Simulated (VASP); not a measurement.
# PbO2 (I4_1/amd) in VASP: settings compared

PbO2 is run at these levels: LDA, PBEsol, PBE; tasks: single point.

All numbers are computed with VASP 6.6.1; they aren't measurements. Logs are shortened: lines on timing, memory, paths and dates and some standing lists are left out, and cuts for length are marked.

## 1. The cell of the first run

Symmetry: I4_1/amd, No. 141, tetragonal system. The conventional cell has a = 4.228 Å, b = 4.228 Å, c = 10.741 Å, α = 90.00°, β = 90.00°, γ = 90.00°. Within 2.9 Å of Pb (site symmetry -4m2) lie 6 O at 2.17 to 2.18 Å. O (site symmetry 2mm) has 3 Pb at 2.17 to 2.18 Å and 2 O at 2.69 Å within 2.9 Å.

## 2. Single point, LDA

Contents of INCAR:

```
SYSTEM = PbO2
  PREC = Accurate
  ENCUT = 520
  EDIFF = 1E-6
  ISMEAR = -1
  SIGMA = 0.02
  LREAL = .FALSE.
  LASPH = .TRUE.
  NELM = 100
  ALGO = Normal
  ISIF = 2
  LWAVE = .FALSE.
  LCHARG = .FALSE.
  GGA = CA
  NBANDS = 35
```

Contents of KPOINTS:

```
Automatic mesh
0
G
  8 8 8
  0 0 0
```

Contents of POSCAR:

```
PbO2
1.0
   -2.1141963130      2.1141963130      5.3707170953
    2.1141963130     -2.1141963130      5.3707170953
    2.1141963130      2.1141963130     -5.3707170953
Pb O
2 4
Direct
    0.7500000000      0.2500000000      0.5000000000
    0.0000000000      0.0000000000      0.0000000000
    0.5479048298      0.0479048298      0.5000000000
    0.7979048298      0.7979048298      0.0000000000
    0.2020951702      0.2020951702      0.0000000000
    0.9520951702      0.4520951702      0.5000000000
```

Potentials or basis: VASP PAW LDA potentials, release 64 (Pb_d, O).

Run with:

```sh
> cat potpaw_LDA.64/Pb_d/POTCAR potpaw_LDA.64/O/POTCAR > POTCAR
> mpirun -np 1 vasp_std > vasp.out
```

OUTCAR:

```text
SYSTEM = PbO2
   PREC = Accurate
   ENCUT = 520
   EDIFF = 1E-6
   ISMEAR = -1
   LREAL = .FALSE.
   LASPH = .TRUE.
   NELM = 100
   ISIF = 2
   GGA = CA

 ion  position               nearest neighbor table
   1  0.750  0.250  0.500-   3 2.17   6 2.17   5 2.18   4 2.18   4 2.18   5 2.18   2 3.42   2 3.42
                             2 3.42   2 3.42
   2  0.000  0.000  0.000-   4 2.17   5 2.17   3 2.18   6 2.18   3 2.18   6 2.18   1 3.42   1 3.42
                             1 3.42   1 3.42
   3  0.548  0.048  0.500-   1 2.17   2 2.18   2 2.18
   4  0.798  0.798  0.000-   2 2.17   1 2.18   1 2.18
   5  0.202  0.202  0.000-   2 2.17   1 2.18   1 2.18
   6  0.952  0.452  0.500-   1 2.17   2 2.18   2 2.18

  LATTYP: Found a body centered tetragonal cell.
 ALAT       =     4.2283926260
 C/A-ratio  =     2.5403114471

  Lattice vectors:

 A1 = (  -2.1141963130,   2.1141963130,   5.3707170953)
 A2 = (   2.1141963130,  -2.1141963130,   5.3707170953)
 A3 = (   2.1141963130,   2.1141963130,  -5.3707170953)

Analysis of symmetry for initial positions (statically):
=====================================================================
 Subroutine PRICEL returns:
 Original cell was already a primitive cell.

 Routine SETGRP: Setting up the symmetry group for a
 body centered tetragonal supercell.

 Subroutine GETGRP returns: Found 16 space group operations
 (whereof  8 operations were pure point group operations)
 out of a pool of 16 trial point group operations.

The static configuration has the point symmetry D_2d.
 The point group associated with its full space group is D_4h.

Analysis of symmetry for dynamics (positions and initial velocities):
=====================================================================
 Subroutine PRICEL returns:
 Original cell was already a primitive cell.

 Routine SETGRP: Setting up the symmetry group for a
 body centered tetragonal supercell.

 Subroutine GETGRP returns: Found 16 space group operations
 (whereof  8 operations were pure point group operations)
 out of a pool of 16 trial point group operations.

The dynamic configuration has the point symmetry D_2d.
 The point group associated with its full space group is D_4h.

 Subroutine INISYM returns: Found 16 space group operations
 (whereof  8 operations are pure point group operations),
 and found     1 'primitive' translations

----------------------------------------------------------------------------------------

                                     Primitive cell

  volume of cell :      96.0247

  direct lattice vectors                    reciprocal lattice vectors
    -2.114196313  2.114196313  5.370717095     0.000000000  0.236496487  0.093097438
     2.114196313 -2.114196313  5.370717095     0.236496487  0.000000000  0.093097438
     2.114196313  2.114196313 -5.370717095     0.236496487  0.236496487  0.000000000

  length of vectors
     6.146889800  6.146889800  6.146889800     0.254160817  0.254160817  0.334456539

  position of ions in fractional coordinates (direct lattice)
     0.750000000  0.250000000  0.500000000
     0.000000000  0.000000000  0.000000000
     0.547904830  0.047904830  0.500000000
     0.797904830  0.797904830  0.000000000
     0.202095170  0.202095170  0.000000000
     0.952095170  0.452095170  0.500000000

  ion indices of the primitive-cell ions
   primitive index   ion index
                 1           1
                 2           2
                 3           3
                 4           4
                 5           5
                 6           6

----------------------------------------------------------------------------------------

 KPOINTS: Automatic mesh

Automatic generation of k-mesh.
 Grid dimensions read from file:
 generate k-points for:    8    8    8

 Generating k-lattice:

  Cartesian coordinates                     Fractional coordinates (reciprocal lattice)
     0.000000000  0.029562061  0.011637180     0.125000000 -0.000000000  0.000000000
     0.029562061  0.000000000  0.011637180    -0.000000000  0.125000000  0.000000000
     0.029562061  0.029562061  0.000000000     0.000000000  0.000000000  0.125000000

  Length of vectors
     0.031770102  0.031770102  0.041807067

  Shift w.r.t. Gamma in fractional coordinates (k-lattice)
     0.000000000  0.000000000  0.000000000

 Subroutine IBZKPT returns following result:
 ===========================================

 Found     59 irreducible k-points:

 Following reciprocal coordinates:
            Coordinates               Weight
  0.000000  0.000000  0.000000      1.000000
  0.125000  0.000000  0.000000      8.000000
  0.250000  0.000000  0.000000      8.000000
  0.375000  0.000000 -0.000000      8.000000
  0.500000  0.000000  0.000000      4.000000
  0.125000  0.125000  0.000000      8.000000
[... 16 lines left out ...]
  0.250000  0.125000  0.125000     16.000000
  0.375000  0.125000  0.125000      8.000000
 [... further k-points ...]
   k-points           NKPTS =     59   k-points in BZ     NKDIM =     59   number of bands    NBANDS=     35
   number of dos      NEDOS =    301   number of ions     NIONS =      6
   total plane-waves  NPLWV = 110592
   dimension x,y,z NGX =    48 NGY =   48 NGZ =   48
   dimension x,y,z NGXF=    96 NGYF=   96 NGZF=   96
   ions per type =               2   4
   NGX,Y,Z   is equivalent  to a cutoff of  12.98, 12.98, 12.98 a.u.
   NGXF,Y,Z  is equivalent  to a cutoff of  25.96, 25.96, 25.96 a.u.
 SYSTEM =  PbO2
   PREC   = accura    normal or accurate (medium, high low for compatibility)
   ISTART =      0    job   : 0-new  1-cont  2-samecut
   ICHARG =      2    charge: 1-file 2-atom 10-const
   ISPIN  =      1    spin polarized calculation?
   LNONCOLLINEAR =      F non collinear calculations
   LSORBIT =      F    spin-orbit coupling
   LASPH  =      T    aspherical Exc in radial PAW
   ENCUT  =  520.0 eV  38.22 Ry    6.18 a.u.  11.43 11.43 11.43*2*pi/ulx,y,z
   NELM   =    100;   NELMIN=  2; NELMDL= -5     # of ELM steps
   EDIFF  = 0.1E-05   stopping-criterion for ELM
   LREAL  =      F    real-space projection
   EDIFFG = 0.1E-04   stopping-criterion for IOM
   NSW    =      0    number of steps for IOM
   IBRION =     -1    ionic relax: 0-MD 1-quasi-New 2-CG
   NFREE  =      0    steps in history (QN), initial steepest desc. (CG)
   ISIF   =      2    stress and relaxation
   ISYM   =      2    0-nonsym 1-usesym 2-fastsym
   POTIM  = 0.5000    time-step for ionic-motion
   TEBEG  =    0.0;   TEEND  =   0.0 temperature during run
   PSTRESS=    0.0 pullay stress
   NELECT =      52.0000    total number of electrons
   NUPDOWN=      -1.0000    fix difference up-down
   EMIN   =  10.00;   EMAX   =-10.00  energy-range for DOS
   EFERMI =   0.00;   METHOD = LEGACY
   ISMEAR =    -1;   SIGMA  =   0.02  broadening in eV -4-tet -1-fermi 0-gaus
   EFERMI_NEDOS =   21; number of points for ismear=-14 and -15
   IALGO  =     38    algorithm
   IMIX   =      4    mixing-type and parameters
     AMIX     =   0.40;   BMIX     =  1.00
     AMIX_MAG =   1.60;   BMIX_MAG =  1.00
  volume/ion in A,a.u.               =      16.00       108.00
  Fermi-wavevector in a.u.,A,eV,Ry     =   1.334387  2.521625 24.226362  1.780587
  Thomas-Fermi vector in A             =   2.463172
   LORBIT       =      0    0 simple, 1 ext, 2 COOP (PROOUT), +10 PAW based schemes
   GGA     = CA    functional components
   LHFCALC =     F    Hartree Fock is set to
   AEXX    =    0.0000 exact exchange contribution
   IVDW    =     0    specifies the selected vdW correction
   LEPSILON=     F    determine dielectric tensor
   LRPA    =     F    only Hartree local field effects (RPA)
 non-spin polarized calculation
  energy-cutoff  :      520.00
  volume of cell :       96.02
 maximum number of plane-waves:      2607
 NGX is ok and might be reduce to    48

 number of electron      52.0000003 magnetization

 Free energy of the ion-electron system (eV)
  ---------------------------------------------------
  ext. energy  EPLUGINS =         0.00000000
  ---------------------------------------------------
  free energy    TOTEN  =       -36.15566794 eV

  energy without entropy =      -36.15524307  energy(sigma->0) =      -36.15545550

 E-fermi :   2.4285     XC(G=0): -10.3046

 val. band max:        2.3685857453   @ k =   0.2500   0.2500   0.2500
 cond. band min:       2.6730655983   @ k =  -0.1250  -0.1250   0.1250
 fundamental gap:      0.3044798530
 Fermi energy:         2.4285361251

 k-point     1 :       0.0000    0.0000    0.0000
  band No.  band energies     occupation
      1     -15.3614      2.00000
      2     -15.1163      2.00000
      3     -15.0993      2.00000
      4     -14.7139      2.00000
      5     -12.6865      2.00000
      6     -12.6417      2.00000
[... 27 lines left out ...]
     34      13.3400      0.00000
     35      13.3400      0.00000

 k-point     2 :       0.1250    0.0000    0.0000
  band No.  band energies     occupation
      1     -15.3265      2.00000
      2     -15.1207      2.00000
      3     -15.0175      2.00000
      4     -14.6685      2.00000
      5     -12.6776      2.00000
      6     -12.6474      2.00000
[... 27 lines left out ...]
     34      12.9072      0.00000
     35      13.1864      0.00000

 k-point     3 :       0.2500    0.0000    0.0000
  band No.  band energies     occupation
      1     -15.2831      2.00000
      2     -15.0796      2.00000
      3     -14.8246      2.00000
      4     -14.5269      2.00000
      5     -12.6653      2.00000
      6     -12.6603      2.00000
[... 27 lines left out ...]
     34      12.8661      0.00000
     35      12.8798      0.00000
[... 723 lines left out ...]
 k-point    23 :       0.2500    0.1250    0.1250
  band No.  band energies     occupation
      1     -15.0200      2.00000
      2     -14.9149      2.00000
      3     -14.4878      2.00000
      4     -14.2410      2.00000
      5     -12.7552      2.00000
      6     -12.5660      2.00000
[... 27 lines left out ...]
     34      12.6562      0.00000
     35      13.5664      0.00000

 k-point    24 :       0.3750    0.1250    0.1250
  band No.  band energies     occupation
      1     -15.0089      2.00000
      2     -14.8946      2.00000
      3     -14.3543      2.00000
      4     -14.1663      2.00000
      5     -12.7656      2.00000
      6     -12.5373      2.00000
[... 27 lines left out ...]
     34      12.7201      0.00000
     35      14.1152      0.00000

 [... further k-points ...]

------------------------ aborting loop because EDIFF is reached ----------------------------------------

  FORCE on cell =-STRESS in cart. coord.  units (eV):
  Direction    XX          YY          ZZ          XY          YZ          ZX
  --------------------------------------------------------------------------------------
  -------------------------------------------------------------------------------------
  Total       -1.4766914     -1.4766914     -1.4828898      0.0000000      0.0000000      0.0000000
  in kB      -24.6386804    -24.6386804    -24.7421012      0.0000000      0.0000000      0.0000000
  external PRESSURE =     -24.6731540 kB  Pullay stress =       0.0000000 kB

 VOLUME and BASIS-vectors are now :
 -----------------------------------------------------------------------------
  energy-cutoff  :      520.00
  volume of cell :       96.02
      direct lattice vectors                 reciprocal lattice vectors
    -2.114196313  2.114196313  5.370717095     0.000000000  0.236496487  0.093097438
     2.114196313 -2.114196313  5.370717095     0.236496487  0.000000000  0.093097438
     2.114196313  2.114196313 -5.370717095     0.236496487  0.236496487  0.000000000

 POSITION                                       TOTAL-FORCE (eV/Angst)
 -----------------------------------------------------------------------------------
      0.00000      2.11420      2.68536         0.000000      0.000000      0.000000
      0.00000      0.00000      0.00000         0.000000      0.000000      0.000000
      0.00000      2.11420      0.51457         0.000000     -0.000000      0.094549
      0.00000      0.00000      8.57064        -0.000000      0.000000      0.094549
      0.00000      0.00000      2.17079        -0.000000      0.000000     -0.094549
      0.00000      2.11420      4.85615         0.000000     -0.000000     -0.094549
 -----------------------------------------------------------------------------------
    total drift:                                0.000000      0.000000     -0.000000

  FREE ENERGIE OF THE ION-ELECTRON SYSTEM (eV)
  ---------------------------------------------------
  free  energy   TOTEN  =       -36.1556679367 eV

  energy  without entropy=      -36.1552430699  energy(sigma->0) =      -36.15545550
```

Run time: 5.1 min. Hardware: 1 thread of Oxide Virtual Turin-like, shared host; peak memory 0.32 GiB.

What came out:

```
Free energy            : -36.1557 eV
Pressure               : -2.5 GPa
Largest force          : 0.095 eV/Å
Band gap on the k mesh : zero (bands 26 and 27 overlap by 0.12 eV)
```

Forces in eV/Å, atoms in the order of the input:
```
Pb   0.000  0.000  0.000
Pb   0.000  0.000  0.000
O    0.000  0.000  0.095
O    0.000  0.000  0.095
O    0.000  0.000 -0.095
O    0.000  0.000 -0.095
```

Levels at points of the mesh, in eV from the Fermi level:
```tsv
k point	band 24	band 25	band 26	band 27	band 28	band 29
(0.00, 0.00, 0.00)	-0.63	-0.40	-0.40	-0.18	3.29	8.08
(0.50, 0.00, 0.00)	-0.55	-0.46	-0.24	2.75	3.82	6.94
(0.50, 0.50, 0.00)	-0.56	-0.10	-0.10	4.66	4.66	6.81
(0.50, 0.50, 0.50)	-0.80	-0.32	-0.32	2.13	2.13	6.91
```

Caveat: semilocal functionals underestimate gaps, and a narrow one can read as zero; spin-orbit coupling is left out, which moves the levels of the heavy elements.

## 3. Single point, PBEsol

This run uses another cell than the first one, of 16.14 Å³/atom.

Contents of INCAR:

```
SYSTEM = PbO2
PREC = Accurate
ENCUT = 520
EDIFF = 1E-6
ISMEAR = -1
SIGMA = 0.02
LREAL = .False.
LASPH = .True.
NELM = 60
ALGO = Normal
ISIF = 2
LWAVE = .False.
LCHARG = .False.
GGA = PS
NBANDS = 35
```

Contents of KPOINTS:

```
Automatic mesh
0
Gamma
  8 8 8
  0 0 0
```

Contents of POSCAR:

```
PbO2
1.0
   -2.1197044745      2.1197044745      5.3893906936
    2.1197044745     -2.1197044745      5.3893906936
    2.1197044745      2.1197044745     -5.3893906936
Pb O
2 4
Direct
    0.7500000000      0.2500000000      0.5000000000
    0.0000000000      0.0000000000      0.0000000000
    0.5485290518      0.0485290518      0.5000000000
    0.7985290518      0.7985290518      0.0000000000
    0.2014709482      0.2014709482      0.0000000000
    0.9514709482      0.4514709482      0.5000000000
```

Potentials or basis: VASP PAW PBE potentials, release 64 (Pb_d, O).

Run with:

```sh
> cat potpaw_PBE.64/Pb_d/POTCAR potpaw_PBE.64/O/POTCAR > POTCAR
> mpirun -np 1 vasp_std > vasp.out
```

Wall time 6.6 min (1 thread of Oxide Virtual Turin-like, shared host); peak memory 0.37 GiB.

It converged, with:

```
Free energy            : -33.6876 eV
Pressure               : 0.2 GPa
Largest force          : 0.017 eV/Å
Band gap on the k mesh : zero (bands 26 and 27 overlap by 0.11 eV)
```

Forces in eV/Å, atoms in the order of the input:
```
Pb   0.000  0.000  0.000
Pb   0.000  0.000  0.000
O    0.000  0.000 -0.017
O    0.000  0.000 -0.017
O    0.000  0.000  0.017
O    0.000  0.000  0.017
```

Stress tensor (GPa, compression positive):
```
0.12 0.00 0.00
0.00 0.12 0.00
0.00 0.00 0.34
```

Levels at points of the mesh, in eV from the Fermi level:
```csv
k point,band 24,band 25,band 26,band 27,band 28,band 29
"(0.00, 0.00, 0.00)",-0.61,-0.38,-0.38,-0.17,3.30,8.29
"(0.50, 0.00, 0.00)",-0.55,-0.43,-0.22,2.71,3.82,7.02
"(0.50, 0.50, 0.00)",-0.54,-0.10,-0.10,4.63,4.63,6.87
"(0.50, 0.50, 0.50)",-0.79,-0.31,-0.31,2.13,2.13,7.08
```

Caveat: semilocal functionals underestimate gaps, and a narrow one can read as zero; the PAW data sets were made with another functional, which shifts forces and pressure a little; spin-orbit coupling is left out, which moves the levels of the heavy elements.

## 4. Single point, PBE

This run uses another cell than the first one, of 16.80 Å³/atom.

Contents of INCAR:

```
SYSTEM = PbO2
PREC     = Accurate       ! precision mode
ENCUT    = 520            ! plane-wave cutoff, eV
EDIFF    = 1E-6           ! SCF threshold, eV
ISMEAR   = -1             ! smearing method
SIGMA    = 0.02           ! smearing width, eV
LREAL    = .FALSE.        ! projectors in reciprocal space
LASPH    = .TRUE.         ! aspherical terms in the spheres
NELM     = 100            ! most SCF steps
ALGO     = Normal         ! electronic algorithm
ISIF     = 2              ! what is computed and relaxed
LWAVE    = .FALSE.        ! write WAVECAR
LCHARG   = .TRUE.         ! write CHGCAR
GGA      = PE             ! functional
LELF     = .TRUE.         ! ELF
LVHAR    = .TRUE.       
NBANDS   = 35             ! bands
```

Contents of KPOINTS:

```
regular mesh
0
G
  8 8 8
  0 0 0
```

Contents of POSCAR:

```
PbO2
1.0
   -2.1499939760      2.1499939760      5.4527703860
    2.1499939760     -2.1499939760      5.4527703860
    2.1499939760      2.1499939760     -5.4527703860
Pb O
2 4
Direct
    0.7500000000      0.2500000000      0.5000000000
    0.0000000000      0.0000000000      0.0000000000
    0.5489436310      0.0489436310      0.5000000000
    0.7989436310      0.7989436310      0.0000000000
    0.2010563690      0.2010563690      0.0000000000
    0.9510563690      0.4510563690      0.5000000000
```

Run with:

```sh
> cat potpaw_PBE.64/Pb_d/POTCAR potpaw_PBE.64/O/POTCAR > POTCAR
> mpirun -np 1 vasp_std > vasp.out
```

Wall time 5.9 min (1 thread of Oxide Virtual Turin-like, shared host); peak memory 0.38 GiB.

It converged, with:

```yaml
Free_energy: -31.5789 eV
Pressure: 0.2 GPa
Largest_force: 0.017 eV/Å
Band_gap_on_the_k_mesh: zero (bands 26 and 27 overlap by 0.18 eV)
```

Forces on the atoms (eV/Å):
```
Pb   0.000  0.000  0.000
Pb   0.000  0.000  0.000
O    0.000  0.000 -0.017
O    0.000  0.000 -0.017
O    0.000  0.000  0.017
O    0.000  0.000  0.017
```

Stress tensor (GPa, compression positive):
```
0.13 0.00 0.00
0.00 0.13 0.00
0.00 0.00 0.34
```

Levels at points of the mesh, in eV from the Fermi level:
| k point | band 22 | band 23 | band 24 | band 25 | band 26 | band 27 | band 28 | band 29 | band 30 | band 31 |
| --- | --- | --- | --- | --- | --- | --- | --- | --- | --- | --- |
| (0.00, 0.00, 0.00) | -1.11 | -0.57 | -0.57 | -0.34 | -0.34 | -0.25 | 3.07 | 8.34 | 8.80 | 9.14 |
| (0.50, 0.00, 0.00) | -0.81 | -0.53 | -0.52 | -0.41 | -0.25 | 2.44 | 3.55 | 6.92 | 7.46 | 9.25 |
| (0.50, 0.50, 0.00) | -0.71 | -0.55 | -0.55 | -0.10 | -0.10 | 4.27 | 4.27 | 6.77 | 6.77 | 7.47 |
| (0.50, 0.50, 0.50) | -2.24 | -0.75 | -0.75 | -0.28 | -0.28 | 1.93 | 1.93 | 7.12 | 7.12 | 10.53 |

Caveat: semilocal functionals underestimate gaps, and a narrow one can read as zero; spin-orbit coupling is left out, which moves the levels of the heavy elements.

## 5. Overview

| level | potentials or basis | cell | gap on the mesh (eV) | pressure (GPa) | largest force (eV/Å) |
| --- | --- | --- | --- | --- | --- |
| LDA | VASP PAW LDA potentials, release 64 (Pb_d, O) | a = 6.147 Å, angles 139.8, 139.8, 58.2°, 6 atoms, atomic positions A | none | -2.5 | 0.09 |
| PBEsol | VASP PAW PBE potentials, release 64 (Pb_d, O) | a = 6.167 Å, angles 139.8, 139.8, 58.2°, 6 atoms, atomic positions B | none | 0.2 | 0.02 |
| PBE | VASP PAW PBE potentials, release 64 (Pb_d, O) | a = 6.243 Å, angles 139.7, 139.7, 58.3°, 6 atoms, atomic positions C | none | 0.2 | 0.02 |

Alike in all rows: task single point; no spin polarisation; k mesh 8 × 8 × 8; cutoff (eV) 520; smearing fermi-dirac 0.02 eV.

Caveats: semilocal functionals underestimate gaps, and a narrow one can read as zero; spin-orbit coupling is left out, which moves the levels of the heavy elements; the PAW data sets were made with another functional, which shifts forces and pressure a little (at least some runs).

Absolute energies hang on the potentials; compare differences alone.

The gap in the log of VASP goes by the Fermi energy; the results here count the filled bands.